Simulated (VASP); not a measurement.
The system is Mg3ZrN.

```
Mg Zr N
1.0
     3.92829    0.00000    0.00000
    -1.96415    3.40200    0.00000
     0.00000    0.00000    6.34529
Mg Zr N
3 1 1
Direct
  0.33333 0.66667 0.82817
  0.66667 0.33333 0.82817
  0.00000 0.00000 0.37711
  0.00000 0.00000 0.94625
  0.00000 0.00000 0.64310
```

The cell was generated, and may not be a known phase.

- Program: VASP 6.6.1
- Task: relaxation of cell and atoms
- Functional: PBE
- Potentials or basis: VASP PAW PBE potentials, release 64 (Mg, Zr_sv, N)
- Cutoff: 600 eV
- k mesh: 5 × 5 × 3
- Occupations: gaussian, width 0.2 eV
- Spin: no spin polarisation

At the start: pressure 50.8 GPa; volume 16.96 Å³/atom.

How do energy, volume and symmetry change on relaxing?

Over 13 steps the energy falls by 1542.9 meV/atom and the volume is 30.49 Å³/atom (+79.8 %); space group P6mm (No. 183, to 0.1 Å) before and after.

Step by step:
| step | energy change (eV) | largest force (eV/Å) | pressure (GPa) | volume (Å³) |
| --- | --- | --- | --- | --- |
| 1 | 0.0000 | 6.3967 | 50.83 | 84.80 |
| 2 | -4.6676 | 6.7044 | -5.51 | 169.37 |
| 3 | -6.1680 | 3.8272 | 2.56 | 127.02 |
| 4 | -6.1654 | 4.0522 | 1.87 | 128.90 |
| 5 | -7.2948 | 1.8372 | 1.34 | 140.77 |
| 6 | -7.3582 | 2.5431 | 1.87 | 144.27 |
| 7 | -7.6096 | 1.3337 | -1.96 | 156.28 |
| 8 | -7.6097 | 1.2774 | -1.87 | 155.91 |
| 9 | -7.6523 | 1.1273 | 0.24 | 156.64 |
| 10 | -7.7020 | 0.3303 | -0.78 | 156.37 |
| 11 | -7.7073 | 0.6646 | 0.12 | 153.24 |
| 12 | -7.7092 | 0.3952 | -0.20 | 154.29 |
| 13 | -7.7143 | 0.0751 | 0.02 | 152.47 |

Final structure:
```cif
data_structure
_symmetry_space_group_name_H-M 'P 1'
_symmetry_Int_Tables_number 1
_cell_length_a 4.9529
_cell_length_b 4.9529
_cell_length_c 7.1767
_cell_angle_alpha 90.000
_cell_angle_beta 90.000
_cell_angle_gamma 120.000
_cell_volume 152.47
loop_
_atom_site_label
_atom_site_type_symbol
_atom_site_fract_x
_atom_site_fract_y
_atom_site_fract_z
_atom_site_occupancy
Mg1 Mg 0.33333 0.66667 0.80358 1
Mg2 Mg 0.66667 0.33333 0.80358 1
Mg3 Mg 0.00000 0.00000 0.39711 1
Zr1 Zr 0.00000 0.00000 0.94179 1
N1 N 0.00000 0.00000 0.67674 1
```

Caveat: the k points lie up to 0.29 Å⁻¹ apart in the final cell, too coarse for converged energies and pressures of a metal; the volume moved by over 15 % at a fixed basis, so the end points are rough; the relaxation stopped at a loose force limit of 0.08 eV/Å, so its end isn't a converged minimum.

Cost: the PBE cell relaxation behind this (5 atoms in its input) took 5.4 min on one MPI rank of Intel Xeon (Emerald Rapids). The command was `mpirun -np 1 vasp_std > vasp.out`. The host was shared, so the time is rough.
